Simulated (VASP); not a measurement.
# WSe (P6_3/mmc) in VASP: single point with PBE

Aim: the single point of WSe with PBE.

All numbers are computed with VASP 6.6.1; they aren't measurements. Logs are shortened: lines on timing, memory, paths and dates and some standing lists are left out, and cuts for length are marked.

### Step 1. The cell of the first run

It takes space group P6_3/mmc (No. 194, hexagonal). The conventional cell has a = 3.975 Å, b = 3.975 Å, c = 5.679 Å, α = 90.00°, β = 90.00°, γ = 120.00°. Within 3.6 Å of W (site symmetry -3m) lie 6 Se at 2.70 Å and 2 W at 2.84 Å. Within 3.7 Å of Se (site symmetry -6m2) lie 6 W at 2.70 Å and 6 Se at 3.65 Å.

### Step 2. Single point, PBE, collinear spin, zero start

Input file INCAR:

```
SYSTEM = WSe
PREC = Accurate
ENCUT = 500
EDIFF = 1E-6
ISMEAR = 0
SIGMA = 0.1
LREAL = .False.
LASPH = .True.
NELM = 200
ALGO = Normal
ISIF = 2
LWAVE = .False.
LCHARG = .True.
ISPIN = 2
MAGMOM = 0 0 0 0
LORBIT = 11
LMAXMIX = 4
GGA = PE
LELF = .True.
LVHAR = .True.
NBANDS = 32
GGA_COMPAT = .False.
```

Input file KPOINTS:

```
regular mesh
0
Gamma
  6 6 4
  0 0 0
```

Input file POSCAR:

```
WSe
1.0
    3.9749993495      0.0000000000      0.0000000000
   -1.9874996747      3.4424504167      0.0000000000
    0.0000000000      0.0000000000      5.6785709755
W Se
2 2
Direct
    0.0000000000      0.0000000000      0.0000000000
    0.0000000000      0.0000000000      0.5000000000
    0.3333333333      0.6666666667      0.2500000000
    0.6666666667      0.3333333333      0.7500000000
```

Potentials or basis: VASP PAW PBE potentials, release 64 (W_sv, Se).

The run is started by

```
> cat potpaw_PBE.64/W_sv/POTCAR potpaw_PBE.64/Se/POTCAR > POTCAR
> mpirun -np 1 vasp_std > vasp.out
```

OUTCAR:

```text
SYSTEM = WSe
   PREC = Accurate
   ENCUT = 500
   EDIFF = 1E-6
   ISMEAR = 0
   LREAL = .False.
   LASPH = .True.
   NELM = 200
   ISIF = 2
   ISPIN = 2
   LORBIT = 11
   GGA = PE

 ion  position               nearest neighbor table
   1  0.000  0.000  0.000-   3 2.70   4 2.70   3 2.70   4 2.70   4 2.70   3 2.70   2 2.84   2 2.84

   2  0.000  0.000  0.500-   3 2.70   4 2.70   3 2.70   4 2.70   4 2.70   3 2.70   1 2.84   1 2.84

   3  0.333  0.667  0.250-   1 2.70   2 2.70   1 2.70   2 2.70   1 2.70   2 2.70
   4  0.667  0.333  0.750-   1 2.70   2 2.70   1 2.70   2 2.70   1 2.70   2 2.70

  LATTYP: Found a hexagonal cell.
 ALAT       =     3.9749993495
 C/A-ratio  =     1.4285715484

  Lattice vectors:

 A1 = (   3.9749993495,   0.0000000000,   0.0000000000)
 A2 = (  -1.9874996747,   3.4424504167,   0.0000000000)
 A3 = (   0.0000000000,   0.0000000000,   5.6785709755)

Analysis of symmetry for initial positions (statically):
=====================================================================
 Subroutine PRICEL returns:
 Original cell was already a primitive cell.

 Routine SETGRP: Setting up the symmetry group for a
 hexagonal supercell.

 Subroutine GETGRP returns: Found 24 space group operations
 (whereof 12 operations were pure point group operations)
 out of a pool of 24 trial point group operations.

The static configuration has the point symmetry D_3d.
 The point group associated with its full space group is D_6h.

Analysis of symmetry for dynamics (positions and initial velocities):
=====================================================================
 Subroutine PRICEL returns:
 Original cell was already a primitive cell.

 Routine SETGRP: Setting up the symmetry group for a
 hexagonal supercell.

 Subroutine GETGRP returns: Found 24 space group operations
 (whereof 12 operations were pure point group operations)
 out of a pool of 24 trial point group operations.

The dynamic configuration has the point symmetry D_3d.
 The point group associated with its full space group is D_6h.

Analysis of structural, dynamic, and magnetic symmetry:
=====================================================================
 Subroutine PRICEL returns:
 Original cell was already a primitive cell.

 Routine SETGRP: Setting up the symmetry group for a
 hexagonal supercell.

 Subroutine GETGRP returns: Found 24 space group operations
 (whereof 12 operations were pure point group operations)
 out of a pool of 24 trial point group operations.

The overall configuration has the point symmetry D_3d.
 The point group associated with its full space group is D_6h.

 Subroutine INISYM returns: Found 24 space group operations
 (whereof 12 operations are pure point group operations),
 and found     1 'primitive' translations

----------------------------------------------------------------------------------------

                                     Primitive cell

  volume of cell :      77.7041

  direct lattice vectors                    reciprocal lattice vectors
     3.974999350  0.000000000  0.000000000     0.251572368  0.145245375  0.000000000
    -1.987499675  3.442450417  0.000000000     0.000000000  0.290490749  0.000000000
     0.000000000  0.000000000  5.678570975     0.000000000  0.000000000  0.176100643

  length of vectors
     3.974999350  3.974999349  5.678570975     0.290490749  0.290490749  0.176100643

  position of ions in fractional coordinates (direct lattice)
     0.000000000  0.000000000  0.000000000
     0.000000000  0.000000000  0.500000000
     0.333333333  0.666666667  0.250000000
     0.666666667  0.333333333  0.750000000

  ion indices of the primitive-cell ions
   primitive index   ion index
                 1           1
                 2           2
                 3           3
                 4           4

----------------------------------------------------------------------------------------

 KPOINTS: regular mesh

Automatic generation of k-mesh.
 Grid dimensions read from file:
 generate k-points for:    6    6    4

 Generating k-lattice:

  Cartesian coordinates                     Fractional coordinates (reciprocal lattice)
     0.041928728  0.024207562  0.000000000     0.166666667 -0.000000000  0.000000000
     0.000000000  0.048415125  0.000000000     0.000000000  0.166666667  0.000000000
     0.000000000  0.000000000  0.044025161     0.000000000  0.000000000  0.250000000

  Length of vectors
     0.048415125  0.048415125  0.044025161

  Shift w.r.t. Gamma in fractional coordinates (k-lattice)
     0.000000000  0.000000000  0.000000000

 Subroutine IBZKPT returns following result:
 ===========================================

 Found     21 irreducible k-points:

 Following reciprocal coordinates:
            Coordinates               Weight
  0.000000  0.000000  0.000000      1.000000
  0.166667  0.000000  0.000000      6.000000
  0.333333  0.000000  0.000000      6.000000
  0.500000  0.000000  0.000000      3.000000
  0.166667  0.166667  0.000000      6.000000
  0.333333  0.166667  0.000000     12.000000
[... 13 lines left out ...]
  0.333333  0.166667  0.500000     12.000000
  0.333333  0.333333  0.500000      2.000000
   k-points           NKPTS =     21   k-points in BZ     NKDIM =     21   number of bands    NBANDS=     32
   number of dos      NEDOS =    301   number of ions     NIONS =      4
   total plane-waves  NPLWV =  37800
   dimension x,y,z NGX =    30 NGY =   30 NGZ =   42
   dimension x,y,z NGXF=    60 NGYF=   60 NGZF=   84
   ions per type =               2   2
   NGX,Y,Z   is equivalent  to a cutoff of  12.55, 12.55, 12.30 a.u.
   NGXF,Y,Z  is equivalent  to a cutoff of  25.09, 25.09, 24.59 a.u.
 SYSTEM =  WSe
   PREC   = accura    normal or accurate (medium, high low for compatibility)
   ISTART =      0    job   : 0-new  1-cont  2-samecut
   ICHARG =      2    charge: 1-file 2-atom 10-const
   ISPIN  =      2    spin polarized calculation?
   LNONCOLLINEAR =      F non collinear calculations
   LSORBIT =      F    spin-orbit coupling
   LASPH  =      T    aspherical Exc in radial PAW
   ENCUT  =  500.0 eV  36.75 Ry    6.06 a.u.   7.25  7.25 10.35*2*pi/ulx,y,z
   NELM   =    200;   NELMIN=  2; NELMDL= -5     # of ELM steps
   EDIFF  = 0.1E-05   stopping-criterion for ELM
   LREAL  =      F    real-space projection
   EDIFFG = 0.1E-04   stopping-criterion for IOM
   NSW    =      0    number of steps for IOM
   IBRION =     -1    ionic relax: 0-MD 1-quasi-New 2-CG
   NFREE  =      0    steps in history (QN), initial steepest desc. (CG)
   ISIF   =      2    stress and relaxation
   ISYM   =      2    0-nonsym 1-usesym 2-fastsym
   POTIM  = 0.5000    time-step for ionic-motion
   TEBEG  =    0.0;   TEEND  =   0.0 temperature during run
   PSTRESS=    0.0 pullay stress
   NELECT =      40.0000    total number of electrons
   NUPDOWN=      -1.0000    fix difference up-down
   EMIN   =  10.00;   EMAX   =-10.00  energy-range for DOS
   EFERMI =   0.00;   METHOD = LEGACY
   ISMEAR =     0;   SIGMA  =   0.10  broadening in eV -4-tet -1-fermi 0-gaus
   EFERMI_NEDOS =   21; number of points for ismear=-14 and -15
   IALGO  =     38    algorithm
   IMIX   =      4    mixing-type and parameters
     AMIX     =   0.40;   BMIX     =  1.00
     AMIX_MAG =   1.60;   BMIX_MAG =  1.00
  volume/ion in A,a.u.               =      19.43       131.09
  Fermi-wavevector in a.u.,A,eV,Ry     =   1.312039  2.479395 23.421715  1.721447
  Thomas-Fermi vector in A             =   2.442459
   LORBIT       =     11    0 simple, 1 ext, 2 COOP (PROOUT), +10 PAW based schemes
   GGA     = PE    functional components
   LHFCALC =     F    Hartree Fock is set to
   AEXX    =    0.0000 exact exchange contribution
   IVDW    =     0    specifies the selected vdW correction
   LEPSILON=     F    determine dielectric tensor
   LRPA    =     F    only Hartree local field effects (RPA)
 spin polarized calculation
 Gauss-broadening in eV      SIGMA  =   0.10
  energy-cutoff  :      500.00
  volume of cell :       77.70
 maximum number of plane-waves:      1995
 NGX is ok and might be reduce to    30

 number of electron      40.0000000 magnetization      -0.0000010

 number of electron      40.0000000 magnetization       0.0002434

 Free energy of the ion-electron system (eV)
  ---------------------------------------------------
  ext. energy  EPLUGINS =         0.00000000
  ---------------------------------------------------
  free energy    TOTEN  =       -30.14760404 eV

  energy without entropy =      -30.11703972  energy(sigma->0) =      -30.13232188

 E-fermi :   8.1121     XC(G=0): -11.4375

 val. band max:        8.1013123307   @ k =   0.1667   0.1667   0.2500
 cond. band min:       8.1177809514   @ k =   0.3333   0.0000   0.2500
 fundamental gap:      0.0164686207
 Fermi energy:         8.1121238878

 spin component 1

 k-point     1 :       0.0000    0.0000    0.0000
  band No.  band energies     occupation
      1     -66.3332      1.00000
      2     -66.2955      1.00000
      3     -30.8910      1.00000
      4     -30.5642      1.00000
      5     -30.5642      1.00000
      6     -30.4924      1.00000
[... 724 lines left out ...]
     31      16.5839      0.00000
     32      16.5839      0.00000
 Fermi energy:         8.1121238878

 spin component 2

 k-point     1 :       0.0000    0.0000    0.0000
  band No.  band energies     occupation
      1     -66.3332      1.00000
      2     -66.2954      1.00000
      3     -30.8909      1.00000
      4     -30.5642      1.00000
      5     -30.5642      1.00000
      6     -30.4923      1.00000
[... 724 lines left out ...]
     31      16.5839      0.00000
     32      16.5839      0.00000

------------------------ aborting loop because EDIFF is reached ----------------------------------------

  FORCE on cell =-STRESS in cart. coord.  units (eV):
  Direction    XX          YY          ZZ          XY          YZ          ZX
  --------------------------------------------------------------------------------------
  -------------------------------------------------------------------------------------
  Total       -2.2697926     -2.2697926     -9.6507089     -0.0000000      0.0000000      0.0000000
  in kB      -46.8007646    -46.8007646   -198.9875856     -0.0000000      0.0000000      0.0000000
  external PRESSURE =     -97.5297050 kB  Pullay stress =       0.0000000 kB

 VOLUME and BASIS-vectors are now :
 -----------------------------------------------------------------------------
  energy-cutoff  :      500.00
  volume of cell :       77.70
      direct lattice vectors                 reciprocal lattice vectors
     3.974999350  0.000000000  0.000000000     0.251572368  0.145245375  0.000000000
    -1.987499675  3.442450417  0.000000000     0.000000000  0.290490749  0.000000000
     0.000000000  0.000000000  5.678570975     0.000000000  0.000000000  0.176100643

 POSITION                                       TOTAL-FORCE (eV/Angst)
 -----------------------------------------------------------------------------------
      0.00000      0.00000      0.00000        -0.000000      0.000000      0.000000
      0.00000      0.00000      2.83929        -0.000000      0.000000      0.000000
     -0.00000      2.29497      1.41964         0.000000      0.000000     -0.000000
      1.98750      1.14748      4.25893        -0.000000     -0.000000      0.000000
 -----------------------------------------------------------------------------------
    total drift:                                0.000000      0.000000      0.000000

  FREE ENERGIE OF THE ION-ELECTRON SYSTEM (eV)
  ---------------------------------------------------
  free  energy   TOTEN  =       -30.1476040415 eV

  energy  without entropy=      -30.1170397220  energy(sigma->0) =      -30.13232188

 total charge

# of ion       s       p       d       tot
------------------------------------------
    1        2.286   6.161   3.446  11.892
    2        2.286   6.161   3.446  11.892
    3        1.422   2.321   0.112   3.855
    4        1.422   2.321   0.112   3.855
--------------------------------------------------
tot          7.416  16.963   7.115  31.494

 magnetization (x)

# of ion       s       p       d       tot
------------------------------------------
    1        0.000   0.000   0.000   0.000
    2        0.000   0.000   0.000   0.000
    3        0.000  -0.000   0.000   0.000
    4        0.000  -0.000   0.000   0.000
--------------------------------------------------
tot          0.000   0.000   0.000   0.000
```

Run time: 1.7 min. Hardware: 1 thread of Intel Xeon 8481C, shared host; peak memory 0.25 GiB.

What came out:

| Quantity | Value |
| --- | --- |
| Free energy | -30.1476 eV |
| Pressure | -9.8 GPa |
| Band gap on the k mesh | zero (filled and empty bands overlap) |
| Net moment | 0.00 μB per cell |
| Valence electrons inside the program's atomic spheres | W 11.89; Se 3.85 |

Levels at points of the mesh, in eV from the Fermi level:
Spin up:
```
           k point  band 16  band 17  band 18  band 19  band 20  band 21  band 22  band 23  band 24  band 25
(0.00, 0.00, 0.00)    -2.80    -2.27    -2.27    -1.92    -1.29    -1.29     1.13     1.50     1.50     1.90
(0.50, 0.00, 0.00)    -4.40    -3.80    -0.93    -0.39     0.04     0.23     0.88     1.16     1.43     3.33
(0.00, 0.00, 0.50)    -4.98    -1.24    -1.24    -1.13    -1.13    -1.13    -1.13     2.39     2.39     2.39
(0.50, 0.00, 0.50)    -4.50    -1.58    -1.58    -0.03    -0.03     0.11     0.11     1.63     1.63     2.10
```
Spin down:
| k point | band 18 | band 19 | band 20 | band 21 | band 22 | band 23 |
| --- | --- | --- | --- | --- | --- | --- |
| (0.00, 0.00, 0.00) | -2.27 | -1.92 | -1.29 | -1.29 | 1.13 | 1.50 |
| (0.50, 0.00, 0.00) | -0.93 | -0.39 | 0.04 | 0.23 | 0.88 | 1.16 |
| (0.00, 0.00, 0.50) | -1.24 | -1.13 | -1.13 | -1.13 | -1.13 | 2.39 |
| (0.50, 0.00, 0.50) | -1.58 | -0.03 | -0.03 | 0.11 | 0.11 | 1.63 |

Caveat: the stress differs along the axes, from -20 to -5 GPa; spin-orbit coupling is left out, which moves the levels of the heavy elements.
